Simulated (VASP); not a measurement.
Li3Mg, 4 atoms in the cell. The structure is cubic, space group Fm-3m (No. 225). Conventional cell: a = 6.850 Å, b = 6.850 Å, c = 6.850 Å, α = 90.00°, β = 90.00°, γ = 90.00°. Within 3.9 Å of Li (site symmetry -43m) lie 10 Li at 2.97 to 3.43 Å and 4 Mg at 2.97 Å. Li (site symmetry m-3m) has 8 Li at 2.97 Å and 6 Mg at 3.43 Å within 3.9 Å. Within 3.9 Å of Mg (site symmetry m-3m) lie 14 Li at 2.97 to 3.43 Å. 

```yaml
Program: VASP 6.6.1
Task: single point
Functional: PBEsol
Potentials_or_basis: VASP PAW PBE potentials, release 64 (Li_sv, Mg)
Cutoff: 750 eV
k_mesh: 5 × 5 × 5
Occupations: methfessel-paxton, width 0.1 eV
Spin: no spin polarisation
Dipole_correction: no
Further_INCAR_settings: ALGO = Normal; EDIFF = 1e-06; NBANDS = 14
```

Potentials or basis: VASP PAW PBE potentials, release 64 (Li_sv, Mg).

The run is started by

```bash
$ cat potpaw_PBE.64/Li_sv/POTCAR potpaw_PBE.64/Mg/POTCAR > POTCAR
$ mpirun -np 1 vasp_std > vasp.out
```

Hardware: 1 thread of Intel(R) Xeon(R) Processor (Emerald Rapids), on a shared host.

Question: How long does it take, and how much memory?

Answer: Wall time 22 s on 1 thread of Intel(R) Xeon(R) Processor (Emerald Rapids) (shared host), peak memory 0.31 GiB. Counts: scf iterations 11, k points 10.
